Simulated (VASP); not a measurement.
# CaTa3 (Pm-3m) in VASP: notebook

Runs on CaTa3. Level: PBE. Tasks: single point, relaxation of cell and atoms.

Program: VASP 6.6.1. These are calculated values, not measurements. Logs are shortened: lines on timing, memory, paths and dates and some standing lists are left out, and cuts for length are marked.

## 1. The cell of the first run

The structure is cubic, space group Pm-3m (No. 221). The conventional cell has a = 4.245 Å, b = 4.245 Å, c = 4.245 Å, α = 90.00°, β = 90.00°, γ = 90.00°. Ca (site symmetry m-3m) has 12 Ta at 3.00 Å within 4.0 Å. Within 4.0 Å of Ta (site symmetry 4/mmm) lie 4 Ca at 3.00 Å and 8 Ta at 3.00 Å.

## 2. Single point, PBE

Contents of INCAR:

```
PREC = Accurate
ENCUT = 520
EDIFF = 1E-7
ISMEAR = 0
SIGMA = 0.1
LREAL = False
LASPH = True
NELM = 80
ALGO = Fast
ISIF = 2
LWAVE = False
LCHARG = False
GGA = PE
NBANDS = 30
```

Contents of KPOINTS:

```
Automatic mesh
0
Gamma
  4 4 4
```

Contents of POSCAR:

```
CaTa3
1.0
    4.2446593277      0.0000000000      0.0000000000
    0.0000000000      4.2446593277      0.0000000000
    0.0000000000      0.0000000000      4.2446593277
Ca Ta
1 3
Direct
    0.0000000000      0.0000000000      0.0000000000
    0.0000000000      0.5000000000      0.5000000000
    0.5000000000      0.0000000000      0.5000000000
    0.5000000000      0.5000000000      0.0000000000
```

Potentials or basis: VASP PAW PBE potentials, release 64 (Ca_sv, Ta_pv).

The run is started by

```bash
> cat potpaw_PBE.64/Ca_sv/POTCAR potpaw_PBE.64/Ta_pv/POTCAR > POTCAR
> mpirun -np 1 vasp_std > vasp.out
```

OUTCAR:

```text
PREC = Accurate
   ENCUT = 520
   EDIFF = 1E-7
   ISMEAR = 0
   LREAL = False
   LASPH = True
   NELM = 80
   ISIF = 2
   GGA = PE

 ion  position               nearest neighbor table
   1  0.000  0.000  0.000-   2 3.00   3 3.00   4 3.00   2 3.00   3 3.00   2 3.00   4 3.00   2 3.00
                             3 3.00   4 3.00   3 3.00   4 3.00
   2  0.000  0.500  0.500-   1 3.00   3 3.00   4 3.00   1 3.00   4 3.00   1 3.00   3 3.00   1 3.00
                             3 3.00   4 3.00   4 3.00   3 3.00
   3  0.500  0.000  0.500-   1 3.00   2 3.00   4 3.00   1 3.00   4 3.00   2 3.00   4 3.00   4 3.00
                             1 3.00   2 3.00   1 3.00   2 3.00
   4  0.500  0.500  0.000-   1 3.00   2 3.00   3 3.00   2 3.00   3 3.00   1 3.00   3 3.00   3 3.00
                             1 3.00   2 3.00   2 3.00   1 3.00

  LATTYP: Found a simple cubic cell.
 ALAT       =     4.2446593277

  Lattice vectors:

 A1 = (   4.2446593277,   0.0000000000,   0.0000000000)
 A2 = (   0.0000000000,   4.2446593277,   0.0000000000)
 A3 = (   0.0000000000,   0.0000000000,   4.2446593277)

Analysis of symmetry for initial positions (statically):
=====================================================================
 Subroutine PRICEL returns:
 Original cell was already a primitive cell.

 Routine SETGRP: Setting up the symmetry group for a
 simple cubic supercell.

 Subroutine GETGRP returns: Found 48 space group operations
 (whereof 48 operations were pure point group operations)
 out of a pool of 48 trial point group operations.

The static configuration has the point symmetry O_h .

Analysis of symmetry for dynamics (positions and initial velocities):
=====================================================================
 Subroutine PRICEL returns:
 Original cell was already a primitive cell.

 Routine SETGRP: Setting up the symmetry group for a
 simple cubic supercell.

 Subroutine GETGRP returns: Found 48 space group operations
 (whereof 48 operations were pure point group operations)
 out of a pool of 48 trial point group operations.

The dynamic configuration has the point symmetry O_h .

 Subroutine INISYM returns: Found 48 space group operations
 (whereof 48 operations are pure point group operations),
 and found     1 'primitive' translations

----------------------------------------------------------------------------------------

                                     Primitive cell
[... 80 lines left out ...]
   EDIFF  = 0.1E-06   stopping-criterion for ELM
   LREAL  =      F    real-space projection
   EDIFFG = 0.1E-05   stopping-criterion for IOM
   NSW    =      0    number of steps for IOM
   IBRION =     -1    ionic relax: 0-MD 1-quasi-New 2-CG
   NFREE  =      0    steps in history (QN), initial steepest desc. (CG)
   ISIF   =      2    stress and relaxation
   ISYM   =      2    0-nonsym 1-usesym 2-fastsym
   POTIM  = 0.5000    time-step for ionic-motion
   TEBEG  =    0.0;   TEEND  =   0.0 temperature during run
   PSTRESS=    0.0 pullay stress
   NELECT =      43.0000    total number of electrons
   NUPDOWN=      -1.0000    fix difference up-down
   EMIN   =  10.00;   EMAX   =-10.00  energy-range for DOS
   EFERMI =   0.00;   METHOD = LEGACY
   ISMEAR =     0;   SIGMA  =   0.10  broadening in eV -4-tet -1-fermi 0-gaus
   EFERMI_NEDOS =   21; number of points for ismear=-14 and -15
   IALGO  =     68    algorithm
   IMIX   =      4    mixing-type and parameters
     AMIX     =   0.40;   BMIX     =  1.00
     AMIX_MAG =   1.60;   BMIX_MAG =  1.00
  volume/ion in A,a.u.               =      19.12       129.02
  Fermi-wavevector in a.u.,A,eV,Ry     =   1.351206  2.553409 24.840931  1.825757
  Thomas-Fermi vector in A             =   2.478647
   LORBIT       =      0    0 simple, 1 ext, 2 COOP (PROOUT), +10 PAW based schemes
   GGA     = PE    functional components
   LHFCALC =     F    Hartree Fock is set to
   AEXX    =    0.0000 exact exchange contribution
   IVDW    =     0    specifies the selected vdW correction
   LEPSILON=     F    determine dielectric tensor
   LRPA    =     F    only Hartree local field effects (RPA)
 non-spin polarized calculation
 RMM-DIIS sequential band-by-band and
 Gauss-broadening in eV      SIGMA  =   0.10
  energy-cutoff  :      520.00
  volume of cell :       76.48
 maximum number of plane-waves:      2103
 NGX is ok and might be reduce to    32

 number of electron      42.9999984 magnetization

 Free energy of the ion-electron system (eV)
  ---------------------------------------------------
  ext. energy  EPLUGINS =         0.00000000
  ---------------------------------------------------
  free energy    TOTEN  =       -33.93128321 eV

  energy without entropy =      -33.88414626  energy(sigma->0) =      -33.90771474

 E-fermi :   5.3872     XC(G=0): -11.9078

 val. band max:        5.3807684964   @ k =   0.5000   0.5000   0.0000
 cond. band min:       5.3900114565   @ k =   0.2500   0.2500   0.0000
 fundamental gap:      0.0092429600
 Fermi energy:         5.3872140284

 k-point     1 :       0.0000    0.0000    0.0000
  band No.  band energies     occupation
      1     -33.7417      2.00000
      2     -29.0645      2.00000
      3     -29.0645      2.00000
      4     -29.0645      2.00000
      5     -28.7048      2.00000
      6     -28.7048      2.00000
[... 319 lines left out ...]
     29       7.2733      0.00000
     30      10.9636      0.00000

------------------------ aborting loop because EDIFF is reached ----------------------------------------

  FORCE on cell =-STRESS in cart. coord.  units (eV):
  Direction    XX          YY          ZZ          XY          YZ          ZX
  --------------------------------------------------------------------------------------
  -------------------------------------------------------------------------------------
  Total        4.7853280      4.7853280      4.7853280      0.0000000     -0.0000000      0.0000000
  in kB      100.2521678    100.2521678    100.2521678      0.0000000     -0.0000000      0.0000000
  external PRESSURE =     100.2521678 kB  Pullay stress =       0.0000000 kB

 VOLUME and BASIS-vectors are now :
 -----------------------------------------------------------------------------
  energy-cutoff  :      520.00
  volume of cell :       76.48
      direct lattice vectors                 reciprocal lattice vectors
     4.244659328  0.000000000  0.000000000     0.235590167  0.000000000  0.000000000
     0.000000000  4.244659328  0.000000000     0.000000000  0.235590167  0.000000000
     0.000000000  0.000000000  4.244659328     0.000000000  0.000000000  0.235590167

 POSITION                                       TOTAL-FORCE (eV/Angst)
 -----------------------------------------------------------------------------------
      0.00000      0.00000      0.00000         0.000000      0.000000      0.000000
      0.00000      2.12233      2.12233         0.000000      0.000000      0.000000
      2.12233      0.00000      2.12233         0.000000      0.000000      0.000000
      2.12233      2.12233      0.00000         0.000000      0.000000      0.000000
 -----------------------------------------------------------------------------------
    total drift:                                0.000000     -0.000000     -0.000000

  FREE ENERGIE OF THE ION-ELECTRON SYSTEM (eV)
  ---------------------------------------------------
  free  energy   TOTEN  =       -33.9312832138 eV

  energy  without entropy=      -33.8841462638  energy(sigma->0) =      -33.90771474
```

OSZICAR:

```text
N       E                     dE             d eps       ncg     rms          rms(c)
DAV:   1     0.418734059270E+03    0.41873E+03   -0.23344E+04   600   0.146E+03
DAV:   2    -0.184375914179E+02   -0.43717E+03   -0.42850E+03   630   0.437E+02
DAV:   3    -0.359603663775E+02   -0.17523E+02   -0.16521E+02   896   0.786E+01
[... 11 lines left out ...]
RMM:  15    -0.339312825010E+02   -0.64482E-06   -0.16742E-05   965   0.144E-02    0.487E-03
RMM:  16    -0.339312827895E+02   -0.28848E-06   -0.72719E-06   918   0.977E-03    0.836E-04
RMM:  17    -0.339312830716E+02   -0.28213E-06   -0.24887E-06   786   0.545E-03    0.746E-04
RMM:  18    -0.339312831783E+02   -0.10672E-06   -0.90395E-07   623   0.342E-03    0.420E-04
RMM:  19    -0.339312832138E+02   -0.35493E-07   -0.41111E-07   549   0.248E-03
   1 F= -.33931283E+02 E0= -.33907715E+02  d E =-.471370E-01
```

stdout:

```text
POSCAR found type information on POSCAR CaTa
 POSCAR found :  2 types and       4 ions
 scaLAPACK will be used
 LDA part: xc-table for (Slater+PW92), standard interpolation
 POSCAR, INCAR and KPOINTS ok, starting setup
 FFT: planning ... GRIDC
 FFT: planning ... GRID_SOFT
 FFT: planning ... GRID
 WAVECAR not read
 entering main loop
 num prob  num prob  num prob  num prob  num prob  num prob  num prob  num prob  num prob  num prob  num prob  num prob  num prob RMM:  18    -0.339312831783E+02   -0.10672E-06   -0.90395E-07   623   0.342E-03    0.420E-04
 num prob  num prob  num prob  num prob  num prob  num prob  num prob  num prob  num prob  num prob  num prob  num prob  num prob  num prob RMM:  19    -0.339312832138E+02   -0.35493E-07   -0.41111E-07   549   0.248E-03
```

Wall time 13 s (1 thread of Intel Xeon 6975P-C (Granite Rapids), shared host); peak memory 0.18 GiB.

Results:

```
Free energy            : -33.9313 eV
Pressure               : 10.0 GPa
Band gap on the k mesh : zero (an odd number of electrons rules out a gap without spin polarisation)
```

Caveat: the k points lie up to 0.37 Å⁻¹ apart, too coarse for converged energies and pressures of a metal; spin-orbit coupling is left out, which moves the levels of the heavy elements.

## 3. Single point, PBE

This run uses another cell than the first one, of 20.55 Å³/atom.

Contents of INCAR:

```
PREC = Accurate
ENCUT = 520
EDIFF = 1E-6
ISMEAR = 0
SIGMA = 0.1
LREAL = False
LASPH = True
NELM = 100
ALGO = Normal
ISIF = 2
LWAVE = False
LCHARG = False
GGA = PE
NBANDS = 30
```

KPOINTS is that of step 2.

Contents of POSCAR:

```
CaTa3
1.0
    4.3476828065      0.0000000000      0.0000000000
    0.0000000000      4.3476828065      0.0000000000
    0.0000000000      0.0000000000      4.3476828065
Ca Ta
1 3
Direct
    0.0000000000      0.0000000000      0.0000000000
    0.0000000000      0.5000000000      0.5000000000
    0.5000000000      0.0000000000      0.5000000000
    0.5000000000      0.5000000000      0.0000000000
```

Potentials or basis: VASP PAW PBE potentials, release 64 (Ca_sv, Ta_pv).

The run is started by

```bash
> cat potpaw_PBE.64/Ca_sv/POTCAR potpaw_PBE.64/Ta_pv/POTCAR > POTCAR
> mpirun -np 1 vasp_std > vasp.out
```

Run time: 8.6 s. Hardware: 1 thread of Intel Xeon 6975P-C (Granite Rapids), shared host; peak memory 0.18 GiB.

The run converged. Its results:

```yaml
Free_energy: -34.1062 eV
Pressure: 0.2 GPa
Band_gap_on_the_k_mesh: zero (an odd number of electrons rules out a gap without spin polarisation)
```

Levels at points of the mesh, in eV from the Fermi level:
```tsv
k point	band 18	band 19	band 20	band 21	band 22	band 23	band 24	band 25
(0.00, 0.00, 0.00)	-2.39	-2.39	-2.39	1.25	1.25	1.25	2.97	2.97
(0.50, 0.00, 0.00)	-1.52	-0.79	-0.79	-0.32	-0.32	-0.18	0.73	1.23
(0.50, 0.50, 0.00)	-1.08	-0.69	-0.69	-0.61	-0.20	-0.20	0.10	0.98
(0.50, 0.50, 0.50)	0.19	0.19	0.19	0.46	1.07	1.07	1.07	1.12
```

Caveat: the k points lie up to 0.36 Å⁻¹ apart, too coarse for converged energies and pressures of a metal; spin-orbit coupling is left out, which moves the levels of the heavy elements.

[end of part 1 of 2]

The gap in the log of VASP goes by the Fermi energy; the results here count the filled bands.